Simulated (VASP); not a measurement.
# SnTeS in VASP: single point with PBE+D3(BJ)

Aim: the single point of SnTeS with PBE+D3(BJ).

Everything below comes from runs of VASP 6.6.1. Logs are shortened: lines on timing, memory, paths and dates and some standing lists are left out, and cuts for length are marked.

## 1. The cell of the first run

The cell holds a slab with vacuum, 3 atoms: a = 3.590 Å, b = 3.590 Å, c = 25.592 Å, α = 90.00°, β = 90.00°, γ = 120.00°.

## 2. Single point, PBE+D3(BJ)

INCAR reads:

```
SYSTEM = SnTeS
  ALGO = Normal
  DIPOL = 0.5 0.5 0.261
  EDIFF = 1E-6
  ENCUT = 400
  GGA = PE
  GGA_COMPAT = .False.
  IDIPOL = 3
  ISIF = 2
  ISMEAR = 0
  IVDW = 12
  LASPH = .True.
  LCHARG = .False.
  LDIPOL = .True.
  LREAL = .False.
  LWAVE = .False.
  NBANDS = 20
  NELM = 120
  NELMDL = -8
  PREC = Accurate
  SIGMA = 0.1
```

KPOINTS reads:

```
k-points
0
Gamma
  9 9 1
  0 0 0
```

POSCAR reads:

```
SnTeS
1.0
    3.5898943803      0.0000000000      0.0000000000
   -1.7949471902      3.1089397302      0.0000000000
    0.0000000000      0.0000000000     25.5916182228
Sn S Te
1 1 1
Direct
    0.0000000000      0.0000000000      0.2734163545
    0.3333333333      0.6666666667      0.3339300015
    0.3333333333      0.6666666667      0.1758388219
```

Potentials or basis: VASP PAW PBE potentials, release 64 (Sn_d, S, Te).

Run with:

```console
$ cat potpaw_PBE.64/Sn_d/POTCAR potpaw_PBE.64/S/POTCAR potpaw_PBE.64/Te/POTCAR > POTCAR
$ mpirun -np 1 vasp_std > vasp.out
```

OUTCAR:

```text
SYSTEM = SnTeS
   EDIFF = 1E-6
   ENCUT = 400
   GGA = PE
   ISIF = 2
   ISMEAR = 0
   IVDW = 12
   LASPH = .True.
   LREAL = .False.
   NELM = 120
   NELMDL = -8
   PREC = Accurate
 IVDW          = 12

 ion  position               nearest neighbor table
   1  0.000  0.000  0.273-   2 2.59   2 2.59   2 2.59   3 3.25   3 3.25   3 3.25
   2  0.333  0.667  0.334-   1 2.59   1 2.59   1 2.59
   3  0.333  0.667  0.176-   1 3.25   1 3.25   1 3.25

  LATTYP: Found a hexagonal cell.
 ALAT       =     3.5898943803
 C/A-ratio  =     7.1287941961

  Lattice vectors:

 A1 = (   3.5898943803,   0.0000000000,   0.0000000000)
 A2 = (  -1.7949471902,   3.1089397302,   0.0000000000)
 A3 = (   0.0000000000,   0.0000000000,  25.5916182228)

Analysis of symmetry for initial positions (statically):
=====================================================================
 Subroutine PRICEL returns:
 Original cell was already a primitive cell.

 Routine SETGRP: Setting up the symmetry group for a
 hexagonal supercell.

 Subroutine GETGRP returns: Found  6 space group operations
 (whereof  6 operations were pure point group operations)
 out of a pool of 24 trial point group operations.

The static configuration has the point symmetry C_3v.

Analysis of symmetry for dynamics (positions and initial velocities):
=====================================================================
 Subroutine PRICEL returns:
 Original cell was already a primitive cell.

 Routine SETGRP: Setting up the symmetry group for a
 hexagonal supercell.

 Subroutine GETGRP returns: Found  6 space group operations
 (whereof  6 operations were pure point group operations)
 out of a pool of 24 trial point group operations.

The dynamic configuration has the point symmetry C_3v.

 Subroutine INISYM returns: Found  6 space group operations
 (whereof  6 operations are pure point group operations),
 and found     1 'primitive' translations

----------------------------------------------------------------------------------------

                                     Primitive cell

  volume of cell :     285.6220

  direct lattice vectors                    reciprocal lattice vectors
     3.589894380  0.000000000  0.000000000     0.278559727  0.160826534  0.000000000
    -1.794947190  3.108939730  0.000000000     0.000000000  0.321653067  0.000000000
     0.000000000  0.000000000 25.591618223     0.000000000  0.000000000  0.039075294

  length of vectors
     3.589894380  3.589894380 25.591618223     0.321653067  0.321653067  0.039075294

  position of ions in fractional coordinates (direct lattice)
     0.000000000  0.000000000  0.273416355
     0.333333333  0.666666667  0.333930002
     0.333333333  0.666666667  0.175838822

  ion indices of the primitive-cell ions
   primitive index   ion index
                 1           1
                 2           2
                 3           3

----------------------------------------------------------------------------------------

 KPOINTS: k-points

Automatic generation of k-mesh.
 Grid dimensions read from file:
 generate k-points for:    9    9    1

 Generating k-lattice:

  Cartesian coordinates                     Fractional coordinates (reciprocal lattice)
     0.030951081  0.017869615  0.000000000     0.111111111  0.000000000  0.000000000
     0.000000000  0.035739230  0.000000000     0.000000000  0.111111111  0.000000000
     0.000000000  0.000000000  0.039075294     0.000000000  0.000000000  1.000000000

  Length of vectors
     0.035739230  0.035739230  0.039075294

  Shift w.r.t. Gamma in fractional coordinates (k-lattice)
     0.000000000  0.000000000  0.000000000

 Subroutine IBZKPT returns following result:
 ===========================================

 Found     12 irreducible k-points:

 Following reciprocal coordinates:
            Coordinates               Weight
  0.000000  0.000000  0.000000      1.000000
  0.111111  0.000000  0.000000      6.000000
  0.222222  0.000000  0.000000      6.000000
  0.333333  0.000000  0.000000      6.000000
  0.444444  0.000000  0.000000      6.000000
  0.111111  0.111111  0.000000      6.000000
  0.222222  0.111111  0.000000     12.000000
  0.333333  0.111111  0.000000     12.000000
  0.444444  0.111111  0.000000      6.000000
  0.222222  0.222222  0.000000      6.000000
  0.333333  0.222222  0.000000     12.000000
  0.333333  0.333333  0.000000      2.000000
   k-points           NKPTS =     12   k-points in BZ     NKDIM =     12   number of bands    NBANDS=     20
   number of dos      NEDOS =    301   number of ions     NIONS =      3
   total plane-waves  NPLWV =  96768
   dimension x,y,z NGX =    24 NGY =   24 NGZ =  168
   dimension x,y,z NGXF=    48 NGYF=   48 NGZF=  336
   ions per type =               1   1   1
   NGX,Y,Z   is equivalent  to a cutoff of  11.11, 11.11, 10.91 a.u.
   NGXF,Y,Z  is equivalent  to a cutoff of  22.23, 22.23, 21.83 a.u.
 SYSTEM =  SnTeS
   PREC   = accura    normal or accurate (medium, high low for compatibility)
   ISTART =      0    job   : 0-new  1-cont  2-samecut
   ICHARG =      2    charge: 1-file 2-atom 10-const
   ISPIN  =      1    spin polarized calculation?
   LNONCOLLINEAR =      F non collinear calculations
   LSORBIT =      F    spin-orbit coupling
   LASPH  =      T    aspherical Exc in radial PAW
   ENCUT  =  400.0 eV  29.40 Ry    5.42 a.u.   5.85  5.85 41.73*2*pi/ulx,y,z
   NELM   =    120;   NELMIN=  2; NELMDL= -8     # of ELM steps
   EDIFF  = 0.1E-05   stopping-criterion for ELM
   LREAL  =      F    real-space projection
   EDIFFG = 0.1E-04   stopping-criterion for IOM
   NSW    =      0    number of steps for IOM
   IBRION =     -1    ionic relax: 0-MD 1-quasi-New 2-CG
   NFREE  =      0    steps in history (QN), initial steepest desc. (CG)
   ISIF   =      2    stress and relaxation
   ISYM   =      2    0-nonsym 1-usesym 2-fastsym
   POTIM  = 0.5000    time-step for ionic-motion
   TEBEG  =    0.0;   TEEND  =   0.0 temperature during run
   PSTRESS=    0.0 pullay stress
   NELECT =      26.0000    total number of electrons
   NUPDOWN=      -1.0000    fix difference up-down
   EMIN   =  10.00;   EMAX   =-10.00  energy-range for DOS
   EFERMI =   0.00;   METHOD = LEGACY
   ISMEAR =     0;   SIGMA  =   0.10  broadening in eV -4-tet -1-fermi 0-gaus
   EFERMI_NEDOS =   21; number of points for ismear=-14 and -15
   IALGO  =     38    algorithm
   IMIX   =      4    mixing-type and parameters
     AMIX     =   0.40;   BMIX     =  1.00
     AMIX_MAG =   1.60;   BMIX_MAG =  1.00
  volume/ion in A,a.u.               =      95.21       642.49
  Fermi-wavevector in a.u.,A,eV,Ry     =   0.736437  1.391663  7.378969  0.542339
  Thomas-Fermi vector in A             =   1.829876
   LORBIT       =      0    0 simple, 1 ext, 2 COOP (PROOUT), +10 PAW based schemes
   GGA     = PE    functional components
   LHFCALC =     F    Hartree Fock is set to
   AEXX    =    0.0000 exact exchange contribution
   IVDW    =    12    specifies the selected vdW correction
   LEPSILON=     F    determine dielectric tensor
   LRPA    =     F    only Hartree local field effects (RPA)
 non-spin polarized calculation
 Gauss-broadening in eV      SIGMA  =   0.10
  energy-cutoff  :      400.00
  volume of cell :      285.62
 maximum number of plane-waves:      5232
 NGX is ok and might be reduce to    24
   NGX = 11   NGY = 11   NGZ = 83

 dipolmoment           0.000000      0.000000     -0.045243 electrons x Angstroem

 number of electron      25.9999998 magnetization

 dipolmoment           0.000000      0.000000      0.036687 electrons x Angstroem

 Free energy of the ion-electron system (eV)
  ---------------------------------------------------
  ext. energy  EPLUGINS =         0.00000000
  ---------------------------------------------------
  free energy    TOTEN  =       -11.05428924 eV

  energy without entropy =      -11.04386684  energy(sigma->0) =      -11.04907804

 E-fermi :  -2.0137     XC(G=0):  -3.1339

 val. band max:       -2.1092702732   @ k =   0.3333   0.1111   0.0000
 cond. band min:      -1.9823459330   @ k =   0.3333   0.0000   0.0000
 fundamental gap:      0.1269243402
 Fermi energy:        -2.0136645426

 k-point     1 :       0.0000    0.0000    0.0000
  band No.  band energies     occupation
      1     -23.5573      2.00000
      2     -23.5573      2.00000
      3     -23.4851      2.00000
      4     -23.4575      2.00000
      5     -23.4575      2.00000
      6     -16.0308      2.00000
[... 12 lines left out ...]
     19       3.1032      0.00000
     20       3.3741      0.00000

 k-point     2 :       0.1111    0.0000    0.0000
  band No.  band energies     occupation
      1     -23.5607      2.00000
      2     -23.5476      2.00000
      3     -23.4794      2.00000
      4     -23.4645      2.00000
      5     -23.4587      2.00000
      6     -15.8955      2.00000
[... 12 lines left out ...]
     19       3.2968      0.00000
     20       3.5539      0.00000

 k-point     3 :       0.2222    0.0000    0.0000
  band No.  band energies     occupation
      1     -23.5710      2.00000
      2     -23.5231      2.00000
      3     -23.4836      2.00000
      4     -23.4616      2.00000
      5     -23.4616      2.00000
      6     -15.5155      2.00000
[... 12 lines left out ...]
     19       3.6724      0.00000
     20       3.9828      0.00000

 k-point     4 :       0.3333    0.0000    0.0000
  band No.  band energies     occupation
      1     -23.5850      2.00000
      2     -23.5023      2.00000
      3     -23.4969      2.00000
      4     -23.4630      2.00000
      5     -23.4420      2.00000
      6     -14.9912      2.00000
[... 12 lines left out ...]
     19       4.0484      0.00000
     20       4.6001      0.00000

 k-point     5 :       0.4444    0.0000    0.0000
  band No.  band energies     occupation
      1     -23.5950      2.00000
      2     -23.5138      2.00000
      3     -23.4843      2.00000
      4     -23.4594      2.00000
      5     -23.4288      2.00000
      6     -14.5618      2.00000
[... 12 lines left out ...]
     19       3.7599      0.00000
     20       5.2848      0.00000

 k-point     6 :       0.1111    0.1111    0.0000
  band No.  band energies     occupation
      1     -23.5650      2.00000
      2     -23.5335      2.00000
      3     -23.4776      2.00000
      4     -23.4669      2.00000
      5     -23.4608      2.00000
      6     -15.6372      2.00000
[... 12 lines left out ...]
     19       3.6678      0.00000
     20       3.9308      0.00000

 k-point     7 :       0.2222    0.1111    0.0000
  band No.  band energies     occupation
      1     -23.5733      2.00000
      2     -23.5130      2.00000
      3     -23.4934      2.00000
      4     -23.4660      2.00000
      5     -23.4474      2.00000
      6     -15.1791      2.00000
[... 12 lines left out ...]
     19       4.2966      0.00000
     20       4.4933      0.00000

 k-point     8 :       0.3333    0.1111    0.0000
  band No.  band energies     occupation
      1     -23.5833      2.00000
      2     -23.5079      2.00000
      3     -23.4935      2.00000
      4     -23.4661      2.00000
      5     -23.4326      2.00000
      6     -14.6808      2.00000
[... 12 lines left out ...]
     19       4.4608      0.00000
     20       5.1092      0.00000

 k-point     9 :       0.4444    0.1111    0.0000
  band No.  band energies     occupation
      1     -23.5877      2.00000
      2     -23.5126      2.00000
      3     -23.4885      2.00000
      4     -23.4630      2.00000
      5     -23.4276      2.00000
      6     -14.4448      2.00000
[... 12 lines left out ...]
     19       4.2898      0.00000
     20       5.6345      0.00000

 k-point    10 :       0.2222    0.2222    0.0000
  band No.  band energies     occupation
      1     -23.5703      2.00000
      2     -23.5088      2.00000
      3     -23.4988      2.00000
      4     -23.4726      2.00000
      5     -23.4340      2.00000
      6     -14.7308      2.00000
[... 12 lines left out ...]
     19       5.0697      0.00000
     20       5.4475      0.00000

 k-point    11 :       0.3333    0.2222    0.0000
  band No.  band energies     occupation
      1     -23.5687      2.00000
      2     -23.5077      2.00000
      3     -23.4978      2.00000
      4     -23.4751      2.00000
      5     -23.4293      2.00000
      6     -14.3823      2.00000
[... 12 lines left out ...]
     19       5.5114      0.00000
     20       5.9621      0.00000

 k-point    12 :       0.3333    0.3333    0.0000
  band No.  band energies     occupation
      1     -23.5584      2.00000
      2     -23.5114      2.00000
      3     -23.4892      2.00000
      4     -23.4880      2.00000
      5     -23.4300      2.00000
      6     -14.2572      2.00000
[... 12 lines left out ...]
     19       6.0629      0.00000
     20       6.3701      0.00000

------------------------ aborting loop because EDIFF is reached ----------------------------------------

 vacuum level on the upper side and lower side of the slab       (xc-potential included)         0.281        -0.302

 Edisp (eV)   -0.83501

 E8    (eV) :    -0.3887

  FORCE on cell =-STRESS in cart. coord.  units (eV):
  Direction    XX          YY          ZZ          XY          YZ          ZX
  --------------------------------------------------------------------------------------
  -------------------------------------------------------------------------------------
  Total      -0.07652    -0.07652    -0.18684     0.00000     0.00000     0.00000
  in kB      -0.42924    -0.42924    -1.04805     0.00000     0.00000     0.00000
  external pressure =       -0.64 kB  Pullay stress =        0.00 kB

 VOLUME and BASIS-vectors are now :
 -----------------------------------------------------------------------------
  energy-cutoff  :      400.00
  volume of cell :      285.62
      direct lattice vectors                 reciprocal lattice vectors
     3.589894380  0.000000000  0.000000000     0.278559727  0.160826534  0.000000000
    -1.794947190  3.108939730  0.000000000     0.000000000  0.321653067  0.000000000
     0.000000000  0.000000000 25.591618223     0.000000000  0.000000000  0.039075294

 POSITION                                       TOTAL-FORCE (eV/Angst)
 -----------------------------------------------------------------------------------
      0.00000      0.00000      6.99717         0.000000      0.000000     -0.052067
     -0.00000      2.07263      8.54581        -0.000000      0.000000     -0.007770
     -0.00000      2.07263      4.50000        -0.000000     -0.000000      0.059837
 -----------------------------------------------------------------------------------
    total drift:                                0.000000     -0.000000      0.001317

  FREE ENERGIE OF THE ION-ELECTRON SYSTEM (eV)
  ---------------------------------------------------
  free  energy   TOTEN  =       -11.8893031227 eV

  energy  without entropy=      -11.8788807212  energy(sigma->0) =      -11.88409192

 vacuum level on the upper side and lower side of the slab         3.394         2.791
```

Wall time 74 s (1 thread of Intel Xeon 8481C, shared host); peak memory 0.31 GiB.

What came out:

```
Free energy                : -11.8893 eV
Largest force              : 0.060 eV/Å
Band gap on the k mesh     : zero (bands 13 and 14 overlap by 2.39 eV)
Dispersion energy per atom : -0.278 eV
```

Forces in eV/Å, atoms in the order of the input:
```
Sn   0.000  0.000 -0.052
S    0.000  0.000 -0.008
Te   0.000  0.000  0.060
```

Caveat: spin-orbit coupling is left out, which moves the levels of the heavy elements.

The gap in the log of VASP goes by the Fermi energy; the results here count the filled bands.